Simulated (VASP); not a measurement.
A run of VASP 6.6.1 is set up as follows.

The input INCAR:

```
SYSTEM = C
PREC     = Accurate       ! precision mode
ENCUT    = 520            ! plane-wave cutoff, eV
EDIFF    = 1E-6           ! SCF threshold, eV
ISMEAR   = -1             ! smearing method
SIGMA    = 0.05           ! smearing width, eV
LREAL    = Auto         
LASPH    = .True.         ! aspherical terms in the spheres
NELM     = 120            ! most SCF steps
ALGO     = Normal         ! electronic algorithm
ISIF     = 2              ! what is computed and relaxed
LWAVE    = .False.        ! write WAVECAR
LCHARG   = .True.         ! write CHGCAR
GGA      = PS             ! functional
LELF     = .True.         ! ELF
LVHAR    = .True.       
NBANDS   = 163            ! bands
NELECT   = 254.0        
ISYM     = 0            
GGA_COMPAT= .False.
```

Contents of KPOINTS:

```
Automatic mesh
0
Gamma
  1 1 1
  0.25 0.25 0.25
```

Contents of POSCAR:

```
C
1.0
    7.1076060000      0.0000000000      0.0000000000
    0.0000000000      7.1076060000      0.0000000000
    0.0000000000      0.0000000000      7.1076060000
C
63
Direct
    0.0001250000      0.0005210000      0.9998950000
    0.0003960000      0.0003740000      0.5006930000
    0.0000300000      0.5010730000      0.9997880000
    0.0001500000      0.5003410000      0.4999850000
    0.5009310000      0.0003660000      0.0001350000
    0.5003090000      0.0003150000      0.5000770000
    0.5002130000      0.5003380000      0.9999110000
    0.1258900000      0.1258430000      0.1256540000
    0.1254990000      0.1253260000      0.6243170000
    0.1235550000      0.6250780000      0.1233210000
    0.1254710000      0.6250440000      0.6256230000
    0.6245470000      0.1253060000      0.1252410000
    0.6241290000      0.1286020000      0.6238870000
    0.6258600000      0.6250240000      0.1252450000
    0.6348570000      0.6264940000      0.6346300000
    0.2504050000      0.2505600000      0.0000510000
    0.2522270000      0.2546900000      0.5026860000
    0.2505720000      0.7503780000      0.9999180000
    0.2525750000      0.7450910000      0.4988490000
    0.7499520000      0.2507160000      0.9998140000
    0.7479280000      0.2552540000      0.4981750000
    0.7497330000      0.7503090000      0.9998570000
    0.7484020000      0.7461530000      0.5029910000
    0.3756630000      0.3757200000      0.1252870000
    0.3654390000      0.3754590000      0.6349120000
    0.3758050000      0.8759290000      0.1253300000
    0.3772620000      0.8723990000      0.6241180000
    0.8772390000      0.3767570000      0.1234100000
    0.8750380000      0.3760690000      0.6251610000
    0.8748410000      0.8756210000      0.1254590000
    0.8756010000      0.8759970000      0.6242050000
    0.2515140000      0.0015190000      0.2512760000
    0.2512680000      0.9993660000      0.7487890000
    0.2491800000      0.5007090000      0.2489410000
    0.2486050000      0.4988620000      0.7519930000
    0.7490260000      0.9993560000      0.2510330000
    0.7492620000      0.0013310000      0.7490250000
    0.7522360000      0.4988410000      0.2483720000
    0.7502270000      0.5021320000      0.7499930000
    0.3772440000      0.1289480000      0.3769950000
    0.3758820000      0.1254060000      0.8750870000
    0.3647850000      0.6250080000      0.3645630000
    0.3754160000      0.6255170000      0.8752630000
    0.8753510000      0.1253970000      0.3756550000
    0.8748840000      0.1259840000      0.8746510000
    0.8755000000      0.6255100000      0.3751890000
    0.8766570000      0.6249480000      0.8764280000
    0.0002970000      0.2505630000      0.2501640000
    0.0000560000      0.2507130000      0.7497140000
    0.0001520000      0.7503700000      0.2503410000
    0.0000790000      0.7503260000      0.7495090000
    0.5029450000      0.2546800000      0.2519780000
    0.4984320000      0.2552650000      0.7476690000
    0.4990860000      0.7450760000      0.2523440000
    0.5032210000      0.7461580000      0.7481670000
    0.1255240000      0.3757180000      0.3754180000
    0.1236570000      0.3767570000      0.8769880000
    0.1255800000      0.8759310000      0.3755800000
    0.1256880000      0.8756230000      0.8746070000
    0.6352080000      0.3753830000      0.3651530000
    0.6253950000      0.3760610000      0.8747930000
    0.6243550000      0.8723920000      0.3770300000
    0.6244290000      0.8759880000      0.8753500000
```

Potentials or basis: VASP PAW PBE potentials, release 64 (C).

Run with:

```console
$ cat potpaw_PBE.64/C/POTCAR > POTCAR
$ mpirun -np 1 vasp_std > vasp.out
```

Question: Estimate the largest force.

Answer: 0.740 eV/Å.

Forces on the atoms (eV/Å):
```
C    0.066  0.056  0.068
C    0.018  0.081 -0.265
C    0.041 -0.073  0.046
C    0.086  0.077  0.065
C   -0.270  0.082  0.022
C    0.072  0.056  0.072
C    0.065  0.074  0.086
C   -0.049 -0.073 -0.052
C   -0.074 -0.079  0.076
C    0.020 -0.132  0.017
C   -0.068 -0.054 -0.050
C    0.077 -0.075 -0.072
C   -0.064 -0.026 -0.064
C   -0.054 -0.050 -0.066
C   -0.147  0.405 -0.149
C    0.096  0.049  0.056
C    0.113  0.135 -0.036
C    0.039  0.089  0.084
C    0.084  0.109 -0.279
C    0.044  0.072  0.050
C    0.066 -0.018 -0.118
C    0.089  0.060  0.075
C    0.004  0.008 -0.194
C   -0.094 -0.092 -0.073
C    0.074 -0.449 -0.106
C    0.174 -0.057 -0.044
C   -0.103 -0.057 -0.100
C   -0.035 -0.149 -0.074
C   -0.061 -0.030 -0.074
C   -0.040 -0.086 -0.029
C   -0.042 -0.013  0.128
C    0.061  0.037  0.059
C    0.099  0.071  0.082
C   -0.034  0.086 -0.033
C    0.228  0.242 -0.165
C    0.083  0.070  0.098
C    0.017  0.091  0.015
C   -0.162  0.243  0.227
C    0.276 -0.170  0.274
C   -0.105 -0.134 -0.106
C    0.058 -0.087 -0.030
C    0.344  0.559  0.342
C   -0.031 -0.107 -0.073
C   -0.035 -0.089  0.054
C   -0.029 -0.096 -0.026
C   -0.076 -0.107 -0.031
C   -0.081 -0.017 -0.082
C    0.054  0.047  0.096
C    0.047  0.074  0.043
C    0.080  0.090  0.037
C    0.073  0.056  0.086
C   -0.037  0.131  0.112
C   -0.123 -0.017  0.064
C   -0.280  0.109  0.082
C   -0.195  0.006  0.002
C   -0.068 -0.091 -0.095
C   -0.074 -0.150 -0.035
C   -0.044 -0.059  0.168
C   -0.029 -0.085 -0.039
C   -0.108 -0.443  0.078
C   -0.070 -0.029 -0.062
C   -0.101 -0.056 -0.103
C    0.131 -0.011 -0.039
```

Caveat: the cell carries a net charge on a neutralising background, which shifts energy and pressure; the PAW data sets were made with another functional, which shifts forces and pressure a little.

Cost: the PBEsol single point behind this (63 atoms in its input) needed 6.3 min on one MPI rank of Intel Xeon (Emerald Rapids). The host was shared with other jobs, which can slow a run.
